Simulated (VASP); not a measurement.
# BaHgI4 (P4mm) in VASP: notebook

Runs on BaHgI4. Level: PBE. Tasks: single point.

All numbers are computed with VASP 6.6.1; they aren't measurements. Logs are shortened: lines on timing, memory, paths and dates and some standing lists are left out, and cuts for length are marked.

## 1. The cell of the first run

It takes space group P4mm (No. 99, tetragonal). Conventional cell: a = 5.379 Å, b = 5.379 Å, c = 10.244 Å, α = 90.00°, β = 90.00°, γ = 90.00°. Within 4.5 Å of Ba (site symmetry 4mm) lie 9 I at 3.44 to 3.88 Å and 1 Hg at 4.08 Å. Within 3.6 Å of Hg (site symmetry 4mm) lie 5 I at 2.73 to 3.03 Å. Within 4.0 Å of I (site symmetry 2mm) lie 2 Hg at 3.03 Å and 2 Ba at 3.79 Å and 4 I at 3.80 Å. Within 3.6 Å of I (site symmetry 4mm) lie 1 Hg at 2.73 Å and 1 Ba at 3.44 Å. I (site symmetry 4mm) has 4 Ba at 3.88 Å and 8 I at 4.37 to 4.65 Å within 5.1 Å.

The cell was generated, and may not be a known phase.

## 2. Single point, PBE

INCAR reads:

```
SYSTEM = BaHgI4
PREC = Accurate
ENCUT = 500
EDIFF = 1E-6
ISMEAR = 0
SIGMA = 0.1
LREAL = .FALSE.
LASPH = .TRUE.
NELM = 120
ALGO = Normal
ISIF = 2
LWAVE = .FALSE.
LCHARG = .FALSE.
GGA = PE
NBANDS = 34
GGA_COMPAT = .FALSE.
```

KPOINTS reads:

```
Automatic mesh
0
G
  4 4 2
  0 0 0
```

POSCAR reads:

```
BaHgI4
1.0
    5.3786155356      0.0000000000      0.0000000000
    0.0000000000      5.3786155356      0.0000000000
    0.0000000000      0.0000000000     10.2439882888
Ba Hg I
1 1 4
Direct
    0.0000000000      0.0000000000      0.4321366362
    0.0000000000      0.0000000000      0.0341078081
    0.0000000000      0.5000000000      0.1713746829
    0.5000000000      0.0000000000      0.1713746829
    0.0000000000      0.0000000000      0.7676609333
    0.5000000000      0.5000000000      0.5070347765
```

Potentials or basis: VASP PAW PBE potentials, release 64 (Ba_sv, Hg, I).

The run is started by

```bash
cat potpaw_PBE.64/Ba_sv/POTCAR potpaw_PBE.64/Hg/POTCAR potpaw_PBE.64/I/POTCAR > POTCAR
mpirun -np 1 vasp_std > vasp.out
```

OUTCAR:

```text
SYSTEM = BaHgI4
   PREC = Accurate
   ENCUT = 500
   EDIFF = 1E-6
   ISMEAR = 0
   LREAL = .FALSE.
   LASPH = .TRUE.
   NELM = 120
   ISIF = 2
   GGA = PE

 ion  position               nearest neighbor table
   1  0.000  0.000  0.432-   5 3.44   4 3.79   3 3.79   3 3.79   4 3.79   6 3.88   6 3.88   6 3.88
                             6 3.88   2 4.08
   2  0.000  0.000  0.034-   5 2.73   4 3.03   3 3.03   3 3.03   4 3.03   1 4.08
   3  0.000  0.500  0.171-   2 3.03   2 3.03   1 3.79   1 3.79
   4  0.500  0.000  0.171-   2 3.03   2 3.03   1 3.79   1 3.79
   5  0.000  0.000  0.768-   2 2.73   1 3.44
   6  0.500  0.500  0.507-   1 3.88   1 3.88   1 3.88   1 3.88

  LATTYP: Found a simple tetragonal cell.
 ALAT       =     5.3786155356
 C/A-ratio  =     1.9045771576

  Lattice vectors:

 A1 = (   5.3786155356,   0.0000000000,   0.0000000000)
 A2 = (   0.0000000000,   5.3786155356,   0.0000000000)
 A3 = (   0.0000000000,   0.0000000000,  10.2439882888)

Analysis of symmetry for initial positions (statically):
=====================================================================
 Subroutine PRICEL returns:
 Original cell was already a primitive cell.

 Routine SETGRP: Setting up the symmetry group for a
 simple tetragonal supercell.

 Subroutine GETGRP returns: Found  8 space group operations
 (whereof  8 operations were pure point group operations)
 out of a pool of 16 trial point group operations.

The static configuration has the point symmetry C_4v.

Analysis of symmetry for dynamics (positions and initial velocities):
=====================================================================
 Subroutine PRICEL returns:
 Original cell was already a primitive cell.

 Routine SETGRP: Setting up the symmetry group for a
 simple tetragonal supercell.

 Subroutine GETGRP returns: Found  8 space group operations
 (whereof  8 operations were pure point group operations)
 out of a pool of 16 trial point group operations.

The dynamic configuration has the point symmetry C_4v.

 Subroutine INISYM returns: Found  8 space group operations
 (whereof  8 operations are pure point group operations),
 and found     1 'primitive' translations

----------------------------------------------------------------------------------------

                                     Primitive cell

  volume of cell :     296.3535

  direct lattice vectors                    reciprocal lattice vectors
     5.378615536  0.000000000  0.000000000     0.185921450  0.000000000  0.000000000
     0.000000000  5.378615536  0.000000000     0.000000000  0.185921450  0.000000000
     0.000000000  0.000000000 10.243988289     0.000000000  0.000000000  0.097618230

  length of vectors
     5.378615536  5.378615536 10.243988289     0.185921450  0.185921450  0.097618230

  position of ions in fractional coordinates (direct lattice)
     0.000000000  0.000000000  0.432136636
     0.000000000  0.000000000  0.034107808
     0.000000000  0.500000000  0.171374683
     0.500000000  0.000000000  0.171374683
     0.000000000  0.000000000  0.767660933
     0.500000000  0.500000000  0.507034776

  ion indices of the primitive-cell ions
   primitive index   ion index
                 1           1
                 2           2
                 3           3
                 4           4
                 5           5
                 6           6

----------------------------------------------------------------------------------------

 KPOINTS: Automatic mesh

Automatic generation of k-mesh.
 Grid dimensions read from file:
 generate k-points for:    4    4    2

 Generating k-lattice:

  Cartesian coordinates                     Fractional coordinates (reciprocal lattice)
     0.046480363  0.000000000  0.000000000     0.250000000  0.000000000  0.000000000
     0.000000000  0.046480363  0.000000000     0.000000000  0.250000000  0.000000000
     0.000000000  0.000000000  0.048809115     0.000000000  0.000000000  0.500000000

  Length of vectors
     0.046480363  0.046480363  0.048809115

  Shift w.r.t. Gamma in fractional coordinates (k-lattice)
     0.000000000  0.000000000  0.000000000

 Subroutine IBZKPT returns following result:
 ===========================================

 Found     12 irreducible k-points:

 Following reciprocal coordinates:
            Coordinates               Weight
  0.000000  0.000000  0.000000      1.000000
  0.250000  0.000000  0.000000      4.000000
  0.500000  0.000000  0.000000      2.000000
  0.250000  0.250000  0.000000      4.000000
  0.500000  0.250000  0.000000      4.000000
  0.500000  0.500000  0.000000      1.000000
  0.000000  0.000000  0.500000      1.000000
  0.250000  0.000000  0.500000      4.000000
  0.500000  0.000000  0.500000      2.000000
  0.250000  0.250000  0.500000      4.000000
  0.500000  0.250000  0.500000      4.000000
  0.500000  0.500000  0.500000      1.000000
   k-points           NKPTS =     12   k-points in BZ     NKDIM =     12   number of bands    NBANDS=     34
   number of dos      NEDOS =    301   number of ions     NIONS =      6
   total plane-waves  NPLWV = 128000
   dimension x,y,z NGX =    40 NGY =   40 NGZ =   80
   dimension x,y,z NGXF=    80 NGYF=   80 NGZF=  160
   ions per type =               1   1   4
   NGX,Y,Z   is equivalent  to a cutoff of  12.36, 12.36, 12.98 a.u.
   NGXF,Y,Z  is equivalent  to a cutoff of  24.73, 24.73, 25.97 a.u.
 SYSTEM =  BaHgI4
   PREC   = accura    normal or accurate (medium, high low for compatibility)
   ISTART =      0    job   : 0-new  1-cont  2-samecut
   ICHARG =      2    charge: 1-file 2-atom 10-const
   ISPIN  =      1    spin polarized calculation?
   LNONCOLLINEAR =      F non collinear calculations
   LSORBIT =      F    spin-orbit coupling
   LASPH  =      T    aspherical Exc in radial PAW
   ENCUT  =  500.0 eV  36.75 Ry    6.06 a.u.   9.81  9.81 18.68*2*pi/ulx,y,z
   NELM   =    120;   NELMIN=  2; NELMDL= -5     # of ELM steps
   EDIFF  = 0.1E-05   stopping-criterion for ELM
   LREAL  =      F    real-space projection
   EDIFFG = 0.1E-04   stopping-criterion for IOM
   NSW    =      0    number of steps for IOM
   IBRION =     -1    ionic relax: 0-MD 1-quasi-New 2-CG
   NFREE  =      0    steps in history (QN), initial steepest desc. (CG)
   ISIF   =      2    stress and relaxation
   ISYM   =      2    0-nonsym 1-usesym 2-fastsym
   POTIM  = 0.5000    time-step for ionic-motion
   TEBEG  =    0.0;   TEEND  =   0.0 temperature during run
   PSTRESS=    0.0 pullay stress
   NELECT =      50.0000    total number of electrons
   NUPDOWN=      -1.0000    fix difference up-down
   EMIN   =  10.00;   EMAX   =-10.00  energy-range for DOS
   EFERMI =   0.00;   METHOD = LEGACY
   ISMEAR =     0;   SIGMA  =   0.10  broadening in eV -4-tet -1-fermi 0-gaus
   EFERMI_NEDOS =   21; number of points for ismear=-14 and -15
   IALGO  =     38    algorithm
   IMIX   =      4    mixing-type and parameters
     AMIX     =   0.40;   BMIX     =  1.00
     AMIX_MAG =   1.60;   BMIX_MAG =  1.00
  volume/ion in A,a.u.               =      49.39       333.32
  Fermi-wavevector in a.u.,A,eV,Ry     =   0.904610  1.709465 11.133914  0.818320
  Thomas-Fermi vector in A             =   2.028078
   LORBIT       =      0    0 simple, 1 ext, 2 COOP (PROOUT), +10 PAW based schemes
   GGA     = PE    functional components
   LHFCALC =     F    Hartree Fock is set to
   AEXX    =    0.0000 exact exchange contribution
   IVDW    =     0    specifies the selected vdW correction
   LEPSILON=     F    determine dielectric tensor
   LRPA    =     F    only Hartree local field effects (RPA)
 non-spin polarized calculation
 Gauss-broadening in eV      SIGMA  =   0.10
  energy-cutoff  :      500.00
  volume of cell :      296.35
 maximum number of plane-waves:      7552
 NGX is ok and might be reduce to    40

 number of electron      50.0000005 magnetization

 Free energy of the ion-electron system (eV)
  ---------------------------------------------------
  ext. energy  EPLUGINS =         0.00000000
  ---------------------------------------------------
  free energy    TOTEN  =       -13.22674417 eV

  energy without entropy =      -13.22258151  energy(sigma->0) =      -13.22466284

 E-fermi :   1.1396     XC(G=0):  -7.2504

 val. band max:        1.1209421061   @ k =   0.0000   0.0000   0.5000
 cond. band min:       1.1995833137   @ k =   0.5000   0.5000   0.5000
 fundamental gap:      0.0786412077
 Fermi energy:         1.1395815055

 k-point     1 :       0.0000    0.0000    0.0000
  band No.  band energies     occupation
      1     -27.2290      2.00000
      2     -12.5296      2.00000
      3     -12.3189      2.00000
      4     -12.3189      2.00000
      5     -11.5062      2.00000
      6     -10.7738      2.00000
[... 26 lines left out ...]
     33       6.3183      0.00000
     34       6.3809      0.00000

 k-point     2 :       0.2500    0.0000    0.0000
  band No.  band energies     occupation
      1     -27.2285      2.00000
      2     -12.5059      2.00000
      3     -12.3738      2.00000
      4     -12.3158      2.00000
      5     -11.3835      2.00000
      6     -10.7900      2.00000
[... 26 lines left out ...]
     33       5.8346      0.00000
     34       6.3620      0.00000

 k-point     3 :       0.5000    0.0000    0.0000
  band No.  band energies     occupation
      1     -27.2280      2.00000
      2     -12.4797      2.00000
      3     -12.4264      2.00000
      4     -12.3126      2.00000
      5     -11.1307      2.00000
      6     -11.0358      2.00000
[... 26 lines left out ...]
     33       6.2942      0.00000
     34       6.3575      0.00000
[... 260 lines left out ...]
 k-point    11 :       0.5000    0.2500    0.5000
  band No.  band energies     occupation
      1     -27.2275      2.00000
      2     -12.4713      2.00000
      3     -12.4048      2.00000
      4     -12.3464      2.00000
      5     -11.0512      2.00000
      6     -11.0239      2.00000
[... 26 lines left out ...]
     33       5.8021      0.00000
     34       6.7797      0.00000

 k-point    12 :       0.5000    0.5000    0.5000
  band No.  band energies     occupation
      1     -27.2270      2.00000
      2     -12.4518      2.00000
      3     -12.3825      2.00000
      4     -12.3825      2.00000
      5     -11.0120      2.00000
      6     -11.0120      2.00000
[... 26 lines left out ...]
     33       6.0417      0.00000
     34       6.1981      0.00000

------------------------ aborting loop because EDIFF is reached ----------------------------------------

  FORCE on cell =-STRESS in cart. coord.  units (eV):
  Direction    XX          YY          ZZ          XY          YZ          ZX
  --------------------------------------------------------------------------------------
  -------------------------------------------------------------------------------------
  Total        0.0916105      0.0916105      0.1775071      0.0000000      0.0000000      0.0000000
  in kB        0.4952740      0.4952740      0.9596572      0.0000000      0.0000000      0.0000000
  external PRESSURE =       0.6500684 kB  Pullay stress =       0.0000000 kB

 VOLUME and BASIS-vectors are now :
 -----------------------------------------------------------------------------
  energy-cutoff  :      500.00
  volume of cell :      296.35
      direct lattice vectors                 reciprocal lattice vectors
     5.378615536  0.000000000  0.000000000     0.185921450  0.000000000  0.000000000
     0.000000000  5.378615536  0.000000000     0.000000000  0.185921450  0.000000000
     0.000000000  0.000000000 10.243988289     0.000000000  0.000000000  0.097618230

 POSITION                                       TOTAL-FORCE (eV/Angst)
 -----------------------------------------------------------------------------------
      0.00000      0.00000      4.42680         0.000000     -0.000000     -0.038699
      0.00000      0.00000      0.34940         0.000000     -0.000000      0.020320
      0.00000      2.68931      1.75556         0.000000     -0.000000     -0.008305
      2.68931      0.00000      1.75556         0.000000     -0.000000     -0.008305
      0.00000      0.00000      7.86391         0.000000     -0.000000      0.048164
      2.68931      2.68931      5.19406         0.000000      0.000000     -0.013174
 -----------------------------------------------------------------------------------
    total drift:                                0.000000      0.000000      0.000215

  FREE ENERGIE OF THE ION-ELECTRON SYSTEM (eV)
  ---------------------------------------------------
  free  energy   TOTEN  =       -13.2267441746 eV

  energy  without entropy=      -13.2225815076  energy(sigma->0) =      -13.22466284
```

It took 3.5 min on 1 thread of Intel Xeon 8481C, shared host; peak memory 0.41 GiB.

What came out:

```yaml
Free_energy: -13.2267 eV
Pressure: 0.1 GPa
Largest_force: 0.048 eV/Å
Band_gap_on_the_k_mesh: zero (bands 25 and 26 overlap by 0.55 eV)
```

Forces in eV/Å, atoms in the order of the input:
```
Ba   0.000  0.000 -0.039
Hg   0.000  0.000  0.020
I    0.000  0.000 -0.008
I    0.000  0.000 -0.008
I    0.000  0.000  0.048
I    0.000  0.000 -0.013
```

Levels at points of the mesh, in eV from the Fermi level:
| k point | band 22 | band 23 | band 24 | band 25 | band 26 | band 27 | band 28 | band 29 |
| --- | --- | --- | --- | --- | --- | --- | --- | --- |
| (0.00, 0.00, 0.00) | -1.19 | -0.92 | -0.60 | -0.60 | -0.49 | 2.55 | 2.58 | 3.22 |
| (0.50, 0.00, 0.00) | -1.49 | -1.42 | -1.21 | -0.78 | 1.33 | 3.26 | 3.57 | 3.73 |
| (0.50, 0.50, 0.00) | -1.12 | -1.09 | -0.40 | 0.06 | 1.28 | 3.26 | 3.26 | 3.59 |
| (0.00, 0.00, 0.50) | -1.06 | -1.06 | -0.63 | -0.63 | -0.02 | 2.57 | 2.60 | 3.17 |
| (0.50, 0.00, 0.50) | -1.42 | -1.39 | -1.16 | -0.72 | 1.19 | 3.27 | 3.48 | 3.52 |
| (0.50, 0.50, 0.50) | -1.31 | -1.08 | -0.40 | 0.06 | 0.77 | 3.55 | 3.67 | 3.68 |

Caveat: spin-orbit coupling is left out, which moves the levels of the heavy elements.

(Part 1 of 2 ends here.)

The gap in the log of VASP goes by the Fermi energy; the results here count the filled bands.